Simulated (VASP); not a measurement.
# Sb3S5 (Cmmm) in VASP: notebook

Runs on Sb3S5. Level: PBE. Tasks: single point.

Everything below comes from runs of VASP 6.6.1. Logs are shortened: lines on timing, memory, paths and dates and some standing lists are left out, and cuts for length are marked.

## Step 1: The cell of the first run

It takes space group Cmmm (No. 65, orthorhombic). The conventional cell has a = 6.940 Å, b = 9.682 Å, c = 4.902 Å, α = 90.00°, β = 90.00°, γ = 90.00°. Within 3.8 Å of Sb (site symmetry mmm) lie 10 S at 2.86 to 3.47 Å. Within 3.5 Å of Sb (site symmetry m2m) lie 10 S at 2.64 to 3.45 Å and 1 Sb at 3.44 Å. Within 3.9 Å of S (site symmetry mmm) lie 8 S at 2.98 to 3.16 Å and 6 Sb at 2.99 to 3.47 Å. S (site symmetry 2/m) has 6 Sb at 2.98 to 3.08 Å and 8 S at 2.98 to 3.47 Å within 3.9 Å. S (site symmetry 2mm) has 6 Sb at 2.64 to 3.45 Å and 7 S at 2.94 to 3.45 Å within 3.5 Å.

The cell was generated, and may not be a known phase.

## Step 2: Single point, PBE

Contents of INCAR:

```
SYSTEM = Sb3S5
  ALGO = Normal
  EDIFF = 1E-6
  ENCUT = 500
  GGA = PE
  GGA_COMPAT = .FALSE.
  ISIF = 2
  ISMEAR = 0
  LASPH = .TRUE.
  LCHARG = .TRUE.
  LELF = .TRUE.
  LREAL = .FALSE.
  LVHAR = .TRUE.
  LWAVE = .FALSE.
  NBANDS = 32
  NELM = 120
  PREC = Accurate
  SIGMA = 0.2
```

Contents of KPOINTS:

```
k-points
0
G
  3 3 4
  0 0 0
```

Contents of POSCAR:

```
Sb3S5
1.0
    3.4698358701     -4.8411345854      0.0000000000
    3.4698358701      4.8411345854      0.0000000000
    0.0000000000      0.0000000000      4.9018356569
Sb S
3 5
Direct
    0.0000000000      0.0000000000      0.0000000000
    0.6776179231      0.3223820769      0.5000000000
    0.3223820769      0.6776179231      0.5000000000
    0.5000000000      0.5000000000      0.0000000000
    0.0000000000      0.5000000000      0.0000000000
    0.5000000000      0.0000000000      0.0000000000
    0.2116850284      0.2116850284      0.5000000000
    0.7883149716      0.7883149716      0.5000000000
```

Potentials or basis: VASP PAW PBE potentials, release 64 (Sb, S).

The run is started by

```bash
> cat potpaw_PBE.64/Sb/POTCAR potpaw_PBE.64/S/POTCAR > POTCAR
> mpirun -np 1 vasp_std > vasp.out
```

OUTCAR:

```text
SYSTEM = Sb3S5
   EDIFF = 1E-6
   ENCUT = 500
   GGA = PE
   ISIF = 2
   ISMEAR = 0
   LASPH = .TRUE.
   LREAL = .FALSE.
   NELM = 120
   PREC = Accurate

 ion  position               nearest neighbor table
   1  0.000  0.000  0.000-   7 2.86   8 2.86   7 2.86   8 2.86   5 2.98   6 2.98   5 2.98   6 2.98

   2  0.678  0.322  0.500-   7 2.64   8 2.64   4 2.99   4 2.99   6 3.08   5 3.08   5 3.08   6 3.08
                             3 3.44   3 3.74   3 3.74
   3  0.322  0.678  0.500-   7 2.64   8 2.64   4 2.99   4 2.99   6 3.08   5 3.08   5 3.08   6 3.08
                             2 3.44   2 3.74   2 3.74
   4  0.500  0.500  0.000-   2 2.99   3 2.99   2 2.99   3 2.99
   5  0.000  0.500  0.000-   1 2.98   1 2.98   3 3.08   2 3.08   3 3.08   2 3.08
   6  0.500  0.000  0.000-   1 2.98   1 2.98   3 3.08   2 3.08   3 3.08   2 3.08
   7  0.212  0.212  0.500-   2 2.64   3 2.64   1 2.86   1 2.86
   8  0.788  0.788  0.500-   2 2.64   3 2.64   1 2.86   1 2.86

  LATTYP: Found a base centered orthorhombic cell.
 ALAT       =     6.9396717402
 B/A-ratio  =     1.3952056428
 C/A-ratio  =     0.7063497872

  Lattice vectors:

 A1 = (   3.4698358701,  -4.8411345854,   0.0000000000)
 A2 = (   3.4698358701,   4.8411345854,   0.0000000000)
 A3 = (   0.0000000000,   0.0000000000,   4.9018356569)

Analysis of symmetry for initial positions (statically):
=====================================================================
 Subroutine PRICEL returns:
 Original cell was already a primitive cell.

 Routine SETGRP: Setting up the symmetry group for a
 base centered orthorhombic supercell.

 Subroutine GETGRP returns: Found  8 space group operations
 (whereof  8 operations were pure point group operations)
 out of a pool of  8 trial point group operations.

The static configuration has the point symmetry D_2h.

Analysis of symmetry for dynamics (positions and initial velocities):
=====================================================================
 Subroutine PRICEL returns:
 Original cell was already a primitive cell.

 Routine SETGRP: Setting up the symmetry group for a
 base centered orthorhombic supercell.

 Subroutine GETGRP returns: Found  8 space group operations
 (whereof  8 operations were pure point group operations)
 out of a pool of  8 trial point group operations.

The dynamic configuration has the point symmetry D_2h.

 Subroutine INISYM returns: Found  8 space group operations
 (whereof  8 operations are pure point group operations),
 and found     1 'primitive' translations

----------------------------------------------------------------------------------------

                                     Primitive cell

  volume of cell :     164.6815

  direct lattice vectors                    reciprocal lattice vectors
     3.469835870 -4.841134585  0.000000000     0.144099035 -0.103281574  0.000000000
     3.469835870  4.841134585  0.000000000     0.144099035  0.103281574  0.000000000
     0.000000000  0.000000000  4.901835657     0.000000000  0.000000000  0.204005207

  length of vectors
     5.956202233  5.956202233  4.901835657     0.177289637  0.177289637  0.204005207

  position of ions in fractional coordinates (direct lattice)
     0.000000000  0.000000000  0.000000000
     0.677617923  0.322382077  0.500000000
     0.322382077  0.677617923  0.500000000
     0.500000000  0.500000000  0.000000000
     0.000000000  0.500000000  0.000000000
     0.500000000  0.000000000  0.000000000
     0.211685028  0.211685028  0.500000000
     0.788314972  0.788314972  0.500000000

  ion indices of the primitive-cell ions
   primitive index   ion index
                 1           1
                 2           2
                 3           3
                 4           4
                 5           5
                 6           6
                 7           7
                 8           8

----------------------------------------------------------------------------------------

 KPOINTS: k-points

Automatic generation of k-mesh.
 Grid dimensions read from file:
 generate k-points for:    3    3    4

 Generating k-lattice:

  Cartesian coordinates                     Fractional coordinates (reciprocal lattice)
     0.048033012 -0.034427191  0.000000000     0.333333333  0.000000000  0.000000000
     0.048033012  0.034427191  0.000000000     0.000000000  0.333333333  0.000000000
     0.000000000  0.000000000  0.051001302     0.000000000  0.000000000  0.250000000

  Length of vectors
     0.059096546  0.059096546  0.051001302

  Shift w.r.t. Gamma in fractional coordinates (k-lattice)
     0.000000000  0.000000000  0.000000000

 Subroutine IBZKPT returns following result:
 ===========================================

 Found     12 irreducible k-points:

 Following reciprocal coordinates:
            Coordinates               Weight
  0.000000  0.000000  0.000000      1.000000
  0.333333  0.000000  0.000000      4.000000
  0.333333  0.333333  0.000000      2.000000
 -0.333333  0.333333  0.000000      2.000000
  0.000000  0.000000  0.250000      2.000000
  0.333333  0.000000  0.250000      8.000000
  0.333333  0.333333  0.250000      4.000000
 -0.333333  0.333333  0.250000      4.000000
  0.000000  0.000000  0.500000      1.000000
  0.333333  0.000000  0.500000      4.000000
  0.333333  0.333333  0.500000      2.000000
 -0.333333  0.333333  0.500000      2.000000
   k-points           NKPTS =     12   k-points in BZ     NKDIM =     12   number of bands    NBANDS=     32
   number of dos      NEDOS =    301   number of ions     NIONS =      8
   total plane-waves  NPLWV =  82944
   dimension x,y,z NGX =    48 NGY =   48 NGZ =   36
   dimension x,y,z NGXF=    96 NGYF=   96 NGZF=   72
   ions per type =               3   5
   NGX,Y,Z   is equivalent  to a cutoff of  13.40, 13.40, 12.21 a.u.
   NGXF,Y,Z  is equivalent  to a cutoff of  26.79, 26.79, 24.42 a.u.
 SYSTEM =  Sb3S5
   PREC   = accura    normal or accurate (medium, high low for compatibility)
   ISTART =      0    job   : 0-new  1-cont  2-samecut
   ICHARG =      2    charge: 1-file 2-atom 10-const
   ISPIN  =      1    spin polarized calculation?
   LNONCOLLINEAR =      F non collinear calculations
   LSORBIT =      F    spin-orbit coupling
   LASPH  =      T    aspherical Exc in radial PAW
   ENCUT  =  500.0 eV  36.75 Ry    6.06 a.u.  10.86 10.86  8.94*2*pi/ulx,y,z
   NELM   =    120;   NELMIN=  2; NELMDL= -5     # of ELM steps
   EDIFF  = 0.1E-05   stopping-criterion for ELM
   LREAL  =      F    real-space projection
   EDIFFG = 0.1E-04   stopping-criterion for IOM
   NSW    =      0    number of steps for IOM
   IBRION =     -1    ionic relax: 0-MD 1-quasi-New 2-CG
   NFREE  =      0    steps in history (QN), initial steepest desc. (CG)
   ISIF   =      2    stress and relaxation
   ISYM   =      2    0-nonsym 1-usesym 2-fastsym
   POTIM  = 0.5000    time-step for ionic-motion
   TEBEG  =    0.0;   TEEND  =   0.0 temperature during run
   PSTRESS=    0.0 pullay stress
   NELECT =      45.0000    total number of electrons
   NUPDOWN=      -1.0000    fix difference up-down
   EMIN   =  10.00;   EMAX   =-10.00  energy-range for DOS
   EFERMI =   0.00;   METHOD = LEGACY
   ISMEAR =     0;   SIGMA  =   0.20  broadening in eV -4-tet -1-fermi 0-gaus
   EFERMI_NEDOS =   21; number of points for ismear=-14 and -15
   IALGO  =     38    algorithm
   IMIX   =      4    mixing-type and parameters
     AMIX     =   0.40;   BMIX     =  1.00
     AMIX_MAG =   1.60;   BMIX_MAG =  1.00
  volume/ion in A,a.u.               =      20.59       138.92
  Fermi-wavevector in a.u.,A,eV,Ry     =   1.062341  2.007534 15.355113  1.128569
  Thomas-Fermi vector in A             =   2.197789
   LORBIT       =      0    0 simple, 1 ext, 2 COOP (PROOUT), +10 PAW based schemes
   GGA     = PE    functional components
   LHFCALC =     F    Hartree Fock is set to
   AEXX    =    0.0000 exact exchange contribution
   IVDW    =     0    specifies the selected vdW correction
   LEPSILON=     F    determine dielectric tensor
   LRPA    =     F    only Hartree local field effects (RPA)
 non-spin polarized calculation
 Gauss-broadening in eV      SIGMA  =   0.20
  energy-cutoff  :      500.00
  volume of cell :      164.68
 maximum number of plane-waves:      4198
 NGX is ok and might be reduce to    48

 number of electron      44.9999993 magnetization

 Free energy of the ion-electron system (eV)
  ---------------------------------------------------
  ext. energy  EPLUGINS =         0.00000000
  ---------------------------------------------------
  free energy    TOTEN  =       -31.57883752 eV

  energy without entropy =      -31.54100540  energy(sigma->0) =      -31.55992146

 E-fermi :   7.9477     XC(G=0): -10.4565

 val. band max:        7.8236223698   @ k =  -0.3333   0.3333   0.2500
 cond. band min:       8.1081814326   @ k =   0.3333   0.3333   0.5000
 fundamental gap:      0.2845590628
 Fermi energy:         7.9477273014

 k-point     1 :       0.0000    0.0000    0.0000
  band No.  band energies     occupation
      1      -7.6293      2.00000
      2      -5.1208      2.00000
      3      -4.9037      2.00000
      4      -4.5080      2.00000
      5      -4.1768      2.00000
      6      -1.9765      2.00000
[... 24 lines left out ...]
     31      11.8730      0.00000
     32      11.9633      0.00000

 k-point     2 :       0.3333    0.0000    0.0000
  band No.  band energies     occupation
      1      -7.2429      2.00000
      2      -6.0702      2.00000
      3      -4.7962      2.00000
      4      -4.6072      2.00000
      5      -4.0303      2.00000
      6      -1.6260      2.00000
[... 24 lines left out ...]
     31      10.9610      0.00000
     32      11.5222      0.00000
[... 313 lines left out ...]
     31      10.7431      0.00000
     32      11.1351      0.00000

 k-point    12 :      -0.3333    0.3333    0.5000
  band No.  band energies     occupation
      1      -6.4561      2.00000
      2      -5.6956      2.00000
      3      -5.1005      2.00000
      4      -4.5690      2.00000
      5      -4.4832      2.00000
      6      -2.5227      2.00000
[... 24 lines left out ...]
     31      10.2686      0.00000
     32      10.4531      0.00000

------------------------ aborting loop because EDIFF is reached ----------------------------------------

  FORCE on cell =-STRESS in cart. coord.  units (eV):
  Direction    XX          YY          ZZ          XY          YZ          ZX
  --------------------------------------------------------------------------------------
  -------------------------------------------------------------------------------------
  Total        0.2403098      0.0337739      0.1280590      0.0000000      0.0000000      0.0000000
  in kB        2.3379608      0.3285842      1.2458794      0.0000000      0.0000000      0.0000000
  external PRESSURE =       1.3041415 kB  Pullay stress =       0.0000000 kB

 VOLUME and BASIS-vectors are now :
 -----------------------------------------------------------------------------
  energy-cutoff  :      500.00
  volume of cell :      164.68
      direct lattice vectors                 reciprocal lattice vectors
     3.469835870 -4.841134585  0.000000000     0.144099035 -0.103281574  0.000000000
     3.469835870  4.841134585  0.000000000     0.144099035  0.103281574  0.000000000
     0.000000000  0.000000000  4.901835657     0.000000000  0.000000000  0.204005207

 POSITION                                       TOTAL-FORCE (eV/Angst)
 -----------------------------------------------------------------------------------
      0.00000      0.00000      0.00000        -0.000000      0.000000      0.000000
      3.46984     -1.71974      2.45092         0.000000      0.069357      0.000000
      3.46984      1.71974      2.45092         0.000000     -0.069357      0.000000
      3.46984      0.00000      0.00000        -0.000000      0.000000      0.000000
      1.73492      2.42057      0.00000        -0.000000      0.000000      0.000000
      1.73492     -2.42057      0.00000         0.000000      0.000000      0.000000
      1.46902      0.00000      2.45092         0.034010      0.000000      0.000000
      5.47065      0.00000      2.45092        -0.034010      0.000000      0.000000
 -----------------------------------------------------------------------------------
    total drift:                                0.000000      0.000000      0.000000

  FREE ENERGIE OF THE ION-ELECTRON SYSTEM (eV)
  ---------------------------------------------------
  free  energy   TOTEN  =       -31.5788375168 eV

  energy  without entropy=      -31.5410053974  energy(sigma->0) =      -31.55992146
```

Wall time 42 s (1 thread of Intel Xeon 8481C, shared host); peak memory 0.28 GiB.

What came out:

```
Free energy            : -31.5788 eV
Pressure               : 0.1 GPa
Largest force          : 0.069 eV/Å
Band gap on the k mesh : zero (an odd number of electrons rules out a gap without spin polarisation)
```

Forces in eV/Å, atoms in the order of the input:
```
Sb   0.000  0.000  0.000
Sb   0.000  0.069  0.000
Sb   0.000 -0.069  0.000
S    0.000  0.000  0.000
S    0.000  0.000  0.000
S    0.000  0.000  0.000
S    0.034  0.000  0.000
S   -0.034  0.000  0.000
```

Levels at points of the mesh, in eV from the Fermi level:
| k point | band 19 | band 20 | band 21 | band 22 | band 23 | band 24 | band 25 | band 26 |
| --- | --- | --- | --- | --- | --- | --- | --- | --- |
| (0.00, 0.00, 0.00) | -2.84 | -2.60 | -1.33 | -1.29 | 0.19 | 0.24 | 0.76 | 2.08 |
| (0.00, 0.00, 0.50) | -1.33 | -1.15 | -1.07 | 0.39 | 0.43 | 0.59 | 1.49 | 2.84 |

Caveat: the k points lie up to 0.37 Å⁻¹ apart, too coarse for converged energies and pressures of a metal; spin-orbit coupling is left out, which moves the levels of the heavy elements; an odd number of electrons without spin polarisation forces a metal; a magnetic or distorted state may lie lower.

[end of part 1 of 2]

The gap in the log of VASP goes by the Fermi energy; the results here count the filled bands.